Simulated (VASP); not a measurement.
Wanted: the native input for a VASP 6.6.1 run.

```
Task                    : single point
Functional              : PBEsol
Potentials or basis     : VASP PAW PBE potentials, release 64 (Pd, I)
Cutoff                  : 400 eV
k mesh                  : 12 × 12 × 12
Occupations             : fermi-dirac, width 0.1 eV
Spin                    : no spin polarisation
Dipole correction       : no
k mesh for the DOS      : 18 × 18 × 18
Occupations for the DOS : tetrahedron
Further INCAR settings  : ALGO = Normal; EDIFF = 1e-06
```

The system is PdI (zincblende type).

```
Pd I
1.0
     0.00000    2.93274    2.93274
     2.93274    0.00000    2.93274
     2.93274    2.93274    0.00000
Pd I
1 1
Direct
  0.00000 0.00000 0.00000
  0.25000 0.25000 0.25000
```

These files were run (other wordings do the same):

POSCAR

```
PdI
1.0
    0.0000000000      2.9327423187      2.9327423187
    2.9327423187      0.0000000000      2.9327423187
    2.9327423187      2.9327423187      0.0000000000
Pd I
1 1
Direct
    0.0000000000      0.0000000000      0.0000000000
    0.2500000000      0.2500000000      0.2500000000
```

INCAR.step1

```
SYSTEM = PdI
PREC     = Accurate       ! precision mode
ENCUT    = 400            ! plane-wave cutoff, eV
EDIFF    = 1E-6           ! SCF threshold, eV
ISMEAR   = -1             ! smearing method
SIGMA    = 0.1            ! smearing width, eV
LREAL    = .FALSE.        ! projectors in reciprocal space
LASPH    = .TRUE.         ! aspherical terms in the spheres
NELM     = 120            ! most SCF steps
ALGO     = Normal         ! electronic algorithm
ISIF     = 2              ! what is computed and relaxed
LWAVE    = .FALSE.        ! write WAVECAR
LCHARG   = .TRUE.         ! write CHGCAR
LMAXMIX  = 4              ! l up to which the mixer works
GGA      = PS             ! functional
NBANDS   = 16             ! bands
GGA_COMPAT= .FALSE.      
NEDOS    = 2001           ! points of the DOS
LORBIT   = 11             ! projections on sites
```

KPOINTS.step1

```
Automatic mesh
0
G
  12 12 12
  0 0 0
```

INCAR.step2

```
SYSTEM = PdI
PREC     = Accurate       ! precision mode
ENCUT    = 400            ! plane-wave cutoff, eV
EDIFF    = 1E-6           ! SCF threshold, eV
ISMEAR   = -5             ! smearing method
SIGMA    = 0.1            ! smearing width, eV
LREAL    = .FALSE.        ! projectors in reciprocal space
LASPH    = .TRUE.         ! aspherical terms in the spheres
NELM     = 120            ! most SCF steps
ALGO     = Normal         ! electronic algorithm
ISIF     = 2              ! what is computed and relaxed
LWAVE    = .FALSE.        ! write WAVECAR
LCHARG   = .FALSE.        ! write CHGCAR
LMAXMIX  = 4              ! l up to which the mixer works
GGA      = PS             ! functional
LORBIT   = 10             ! projections on sites
NEDOS    = 1001           ! points of the DOS
ICHARG   = 11             ! starting density
GGA_COMPAT= .FALSE.
```

KPOINTS.step2

```
Automatic mesh
0
G
  18 18 18
  0 0 0
```

Potentials or basis: VASP PAW PBE potentials, release 64 (Pd, I).

The run is started by

```console
$ cat potpaw_PBE.64/Pd/POTCAR potpaw_PBE.64/I/POTCAR > POTCAR
$ cp INCAR.step1 INCAR
$ cp KPOINTS.step1 KPOINTS
$ mpirun -np 1 vasp_std > vasp.out
$ cp INCAR.step2 INCAR
$ cp KPOINTS.step2 KPOINTS
$ mpirun -np 1 vasp_std > vasp.out
```

It gave:

| Quantity | Value |
| --- | --- |
| Valence electrons inside the program's atomic spheres | Pd 9.68; I 4.31 |

Caveat: an odd number of electrons without spin polarisation forces a metal; a magnetic or distorted state may lie lower.

It took 58 s on 1 thread of Intel Xeon 8481C, on a shared host, peak memory 0.23 GiB.
